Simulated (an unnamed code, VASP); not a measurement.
**One calculation of BiTe, two programs**

```
Bi Te
1.0
     4.42200    0.00000    0.00000
    -2.21100    3.82956    0.00000
     0.00000    0.00000   24.53100
Bi Te
6 6
Direct
  0.00000 0.00000 0.12574
  0.00000 0.00000 0.87426
  0.33333 0.66667 0.29113
  0.66667 0.33333 0.70887
  0.66667 0.33333 0.46553
  0.33333 0.66667 0.53447
  0.33333 0.66667 0.05563
  0.66667 0.33333 0.94437
  0.66667 0.33333 0.20892
  0.33333 0.66667 0.79108
  0.00000 0.00000 0.36211
  0.00000 0.00000 0.63789
```

Change from the starting cell: z stretched by +2 %, ions relaxed.

Alike in both runs: functional PBE; k mesh 11 × 11 × 2; occupations fermi-dirac, width 0.05 eV; no spin polarisation.

The unnamed code relaxed the structure, and its values are those at the end. VASP's run is a single point on that final structure, the one shown.

|  | VASP | unnamed code |
| --- | --- | --- |
| version | VASP 6.6.1 | unnamed code |
| potentials or method | VASP PAW PBE potentials, release 64 (Bi_d, Te) | plane-wave PAW, scalar-relativistic |
| plane-wave cutoff (eV) | 520 | 420 |
| valence electrons in the cell | 126 | 186 |

|  | VASP | unnamed code | unnamed code less VASP |
| --- | --- | --- | --- |
| pressure (GPa) | 1.3 | 1.4 | +0.01 |
| rms of the force components (eV/Å) | 0.005 | 0.001 | -0.0033 |

VASP's potentials hold 126 valence electrons a cell and the unnamed code's 186, so a difference there can come from the potentials and not from the codes. The unnamed code's warnings: stress scf threshold loose.

Neither program's run includes spin-orbit coupling.

Time and hardware:

- unnamed code: 96 s of wall time on 4 threads of an Intel Xeon Platinum 8259CL (Skylake/Cascade Lake), started by `dft run input.yaml --threads 4 --pin off --max-ram 8192MiB --backend cpu --events-out ev --progress --plain --runs-dir out`.

Each time is that of a single run on a host shared with other jobs, which can slow it. The unnamed code's time covers its whole relaxation, of 4 steps. The unnamed code was a development build.
